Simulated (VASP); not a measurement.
# MgI2 in VASP: further runs

Aim: see how the results for MgI2 move with the level of theory and the settings. Levels: PBE, LDA. Tasks: single point.

Everything below comes from runs of VASP 6.6.1. Logs are shortened: lines on timing, memory, paths and dates and some standing lists are left out, and cuts for length are marked.

**1. The cell of the first run**

The cell holds a slab with vacuum, 3 atoms: a = 4.086 Å, b = 4.086 Å, c = 30.908 Å, α = 90.00°, β = 90.00°, γ = 120.00°.

**2. Single point, PBE**

The input, INCAR:

```
ALGO     = Normal         # electronic algorithm
DIPOL    = 0.5 0.5 0.291
EDIFF    = 1E-6           # SCF threshold, eV
ENCUT    = 520            # plane-wave cutoff, eV
GGA      = PE             # functional
IDIPOL   = 3            
ISIF     = 2              # what is computed and relaxed
ISMEAR   = -1             # smearing method
LASPH    = T              # aspherical terms in the spheres
LCHARG   = F              # write CHGCAR
LDIPOL   = T            
LREAL    = F              # projectors in reciprocal space
LWAVE    = F              # write WAVECAR
NBANDS   = 15             # bands
NELM     = 60             # most SCF steps
PREC     = Accurate       # precision mode
SIGMA    = 0.02           # smearing width, eV
```

The input, KPOINTS:

```
k-points
0
Gamma
  12 12 1
```

The input, POSCAR:

```
MgI2
1.0
    4.0860463750      0.0000000000      0.0000000000
   -2.0430231875      3.5386199618      0.0000000000
    0.0000000000      0.0000000000     30.9076676032
Mg I
1 2
Direct
    0.3333333333      0.6666666667      0.2911898793
    0.6666666667      0.3333333333      0.3507496087
    0.6666666667      0.3333333333      0.2316301499
```

Potentials or basis: VASP PAW PBE potentials, release 64 (Mg, I).

Launch:

```sh
> cat potpaw_PBE.64/Mg/POTCAR potpaw_PBE.64/I/POTCAR > POTCAR
> mpirun -np 1 vasp_std > vasp.out
```

OUTCAR:

```text
EDIFF = 1E-6
   ENCUT = 520
   GGA = PE
   ISIF = 2
   ISMEAR = -1
   LASPH = T
   LREAL = F
   NELM = 60
   PREC = Accurate

 ion  position               nearest neighbor table
   1  0.333  0.667  0.291-   2 2.99   3 2.99   2 2.99   3 2.99   2 2.99   3 2.99
   2  0.667  0.333  0.351-   1 2.99   1 2.99   1 2.99
   3  0.667  0.333  0.232-   1 2.99   1 2.99   1 2.99

  LATTYP: Found a hexagonal cell.
 ALAT       =     4.0860463750
 C/A-ratio  =     7.5641989265

  Lattice vectors:

 A1 = (   4.0860463750,   0.0000000000,   0.0000000000)
 A2 = (  -2.0430231875,   3.5386199618,   0.0000000000)
 A3 = (   0.0000000000,   0.0000000000,  30.9076676032)

Analysis of symmetry for initial positions (statically):
=====================================================================
 Subroutine PRICEL returns:
 Original cell was already a primitive cell.

 Routine SETGRP: Setting up the symmetry group for a
 hexagonal supercell.

 Subroutine GETGRP returns: Found 12 space group operations
 (whereof  6 operations were pure point group operations)
 out of a pool of 24 trial point group operations.

The static configuration has the point symmetry C_3v.
 The point group associated with its full space group is D_3h.

Analysis of symmetry for dynamics (positions and initial velocities):
=====================================================================
 Subroutine PRICEL returns:
 Original cell was already a primitive cell.

 Routine SETGRP: Setting up the symmetry group for a
 hexagonal supercell.

 Subroutine GETGRP returns: Found 12 space group operations
 (whereof  6 operations were pure point group operations)
 out of a pool of 24 trial point group operations.

The dynamic configuration has the point symmetry C_3v.
 The point group associated with its full space group is D_3h.

 Subroutine INISYM returns: Found 12 space group operations
 (whereof  6 operations are pure point group operations),
 and found     1 'primitive' translations

----------------------------------------------------------------------------------------

                                     Primitive cell

  volume of cell :     446.8929

  direct lattice vectors                    reciprocal lattice vectors
     4.086046375  0.000000000  0.000000000     0.244735353  0.141298022  0.000000000
    -2.043023187  3.538619962  0.000000000     0.000000000  0.282596043  0.000000000
     0.000000000  0.000000000 30.907667603     0.000000000  0.000000000  0.032354431

  length of vectors
[... 97 lines left out ...]
     AMIX     =   0.40;   BMIX     =  1.00
     AMIX_MAG =   1.60;   BMIX_MAG =  1.00
  volume/ion in A,a.u.               =     148.96      1005.26
  Fermi-wavevector in a.u.,A,eV,Ry     =   0.539569  1.019638  3.961129  0.291135
  Thomas-Fermi vector in A             =   1.566309
   LORBIT       =      0    0 simple, 1 ext, 2 COOP (PROOUT), +10 PAW based schemes
   GGA     = PE    functional components
   LHFCALC =     F    Hartree Fock is set to
   AEXX    =    0.0000 exact exchange contribution
   IVDW    =     0    specifies the selected vdW correction
   LEPSILON=     F    determine dielectric tensor
   LRPA    =     F    only Hartree local field effects (RPA)
 non-spin polarized calculation
  energy-cutoff  :      520.00
  volume of cell :      446.89
 maximum number of plane-waves:     12109
   NGX = 15   NGY = 15   NGZ =115

 dipolmoment           0.000000      0.000000     -0.000003 electrons x Angstroem

 number of electron      15.9999998 magnetization

 dipolmoment           0.000000      0.000000      0.000002 electrons x Angstroem

 Free energy of the ion-electron system (eV)
  ---------------------------------------------------
  ext. energy  EPLUGINS =         0.00000000
  ---------------------------------------------------
  free energy    TOTEN  =        -7.25549261 eV

  energy without entropy =       -7.25549261  energy(sigma->0) =       -7.25549261

 E-fermi :  -3.6880     XC(G=0):  -2.2157

 val. band max:       -4.1080193584   @ k =   0.0000   0.0000   0.0000
 cond. band min:      -1.1421495921   @ k =   0.5000   0.0000   0.0000
 fundamental gap:      2.9658697664
 Fermi energy:        -3.6880160317

 k-point     1 :       0.0000    0.0000    0.0000
  band No.  band energies     occupation
      1     -16.2730      2.00000
      2     -15.8016      2.00000
      3      -7.7044      2.00000
      4      -5.1949      2.00000
      5      -4.5676      2.00000
      6      -4.5676      2.00000
      7      -4.1080      2.00000
      8      -4.1080      2.00000
      9      -1.0580      0.00000
     10       1.0077      0.00000
     11       1.4283      0.00000
     12       1.8814      0.00000
     13       2.0587      0.00000
     14       2.4020      0.00000
[... 311 lines left out ...]
      2     -15.2382      2.00000
      3      -7.3889      2.00000
      4      -6.8959      2.00000
      5      -6.5106      2.00000
      6      -6.4364      2.00000
      7      -6.1268      2.00000
      8      -4.4579      2.00000
      9      -0.5300      0.00000
     10      -0.0460      0.00000
     11       3.1294      0.00000
     12       3.3090      0.00000
     13       3.7263      0.00000
     14       3.9548      0.00000
     15       3.9619      0.00000

------------------------ aborting loop because EDIFF is reached ----------------------------------------

 vacuum level on the upper side and lower side of the slab       (xc-potential included)        -0.008        -0.008

  FORCE on cell =-STRESS in cart. coord.  units (eV):
  Direction    XX          YY          ZZ          XY          YZ          ZX
  --------------------------------------------------------------------------------------
  -------------------------------------------------------------------------------------
  Total        0.1688527      0.1688527      0.2044466      0.0000000      0.0000000      0.0000000
  in kB        0.6053619      0.6053619      0.7329715      0.0000000      0.0000000      0.0000000
  external PRESSURE =       0.6478984 kB  Pullay stress =       0.0000000 kB

 VOLUME and BASIS-vectors are now :
 -----------------------------------------------------------------------------
  energy-cutoff  :      520.00
  volume of cell :      446.89
      direct lattice vectors                 reciprocal lattice vectors
     4.086046375  0.000000000  0.000000000     0.244735353  0.141298022  0.000000000
    -2.043023187  3.538619962  0.000000000     0.000000000  0.282596043  0.000000000
     0.000000000  0.000000000 30.907667603     0.000000000  0.000000000  0.032354431

 POSITION                                       TOTAL-FORCE (eV/Angst)
 -----------------------------------------------------------------------------------
     -0.00000      2.35908      9.00000         0.000000     -0.000000     -0.000000
      2.04302      1.17954     10.84085        -0.000000      0.000000      0.056073
      2.04302      1.17954      7.15915        -0.000000      0.000000     -0.056073
 -----------------------------------------------------------------------------------
    total drift:                                0.000000     -0.000000      0.000027

  FREE ENERGIE OF THE ION-ELECTRON SYSTEM (eV)
  ---------------------------------------------------
  free  energy   TOTEN  =        -7.2554926106 eV

  energy  without entropy=       -7.2554926106  energy(sigma->0) =       -7.25549261

 vacuum level on the upper side and lower side of the slab         2.001         2.001
```

OSZICAR:

```text
N       E                     dE             d eps       ncg     rms          rms(c)
DAV:   1     0.114267241292E+03    0.11427E+03   -0.39966E+03   570   0.678E+02
DAV:   2     0.844250342602E+01   -0.10582E+03   -0.97242E+02   972   0.112E+02
DAV:   3    -0.695041236016E+01   -0.15393E+02   -0.15256E+02   724   0.539E+01
[... 13 lines left out ...]
DAV:  17    -0.725548315873E+01   -0.22635E-04   -0.11601E-06   632   0.334E-03    0.643E-03
DAV:  18    -0.725548867205E+01   -0.55133E-05   -0.13598E-07   558   0.148E-03    0.220E-03
DAV:  19    -0.725549103927E+01   -0.23672E-05   -0.86620E-08   516   0.106E-03    0.789E-04
DAV:  20    -0.725549219083E+01   -0.11516E-05   -0.18549E-08   544   0.593E-04    0.290E-04
DAV:  21    -0.725549261064E+01   -0.41982E-06   -0.58052E-09   523   0.289E-04
   1 F= -.72554926E+01 E0= -.72554926E+01  d E =-.113668E-10
```

Wall time 2.5 min (1 thread of Oxide Virtual Turin-like, shared host); peak memory 0.54 GiB.

What came out:

```
Free energy            : -7.2555 eV
Largest force          : 0.056 eV/Å
Band gap on the k mesh : 2.97 eV (least direct gap 3.05 eV)
```

Forces on the atoms (eV/Å):
```
Mg   0.000  0.000  0.000
I    0.000  0.000  0.056
I    0.000  0.000 -0.056
```

Caveat: spin-orbit coupling is left out, which moves the levels of the heavy elements.

**3. Single point, LDA**

The input, INCAR:

```
SYSTEM = MgI2
PREC = Accurate ; ENCUT = 520
EDIFF = 1E-6 ; ISMEAR = 0
SIGMA = 0.01 ; LREAL = .False.
LASPH = .True. ; NELM = 80
ALGO = Normal ; ISIF = 2
LWAVE = .False. ; LCHARG = .False.
LDIPOL = .True. ; IDIPOL = 3
DIPOL = 0.5 0.5 0.291 ; NBANDS = 15
```

The input, KPOINTS:

```
Automatic mesh
0
Gamma
  12 12 1
  0 0 0
```

POSCAR is that of step 2.

Potentials or basis: VASP PAW LDA potentials, release 64 (Mg, I).

Launch:

```sh
> cat potpaw_LDA.64/Mg/POTCAR potpaw_LDA.64/I/POTCAR > POTCAR
> mpirun -np 1 vasp_std > vasp.out
```

Wall time 2.4 min (1 thread of Oxide Virtual Turin-like, shared host); peak memory 0.41 GiB.

The run converged. Its results:

- Free energy: -8.4627 eV
- Largest force: 0.245 eV/Å
- Band gap on the k mesh: 2.83 eV (least direct gap 2.88 eV)

Forces on the atoms (eV/Å):
```
Mg   0.000  0.000  0.000
I    0.000  0.000 -0.245
I    0.000  0.000  0.245
```

Levels at points of the mesh, in eV from the valence-band top:
```tsv
k point	band 5	band 6	band 7	band 8	band 9	band 10	band 11	band 12
(0.00, 0.00, 0.00)	-0.46	-0.46	0.00	0.00	2.88	4.98	5.66	6.15
(0.50, 0.00, 0.00)	-2.57	-1.25	-0.70	-0.45	2.83	3.62	5.34	6.73
```

Caveat: spin-orbit coupling is left out, which moves the levels of the heavy elements.
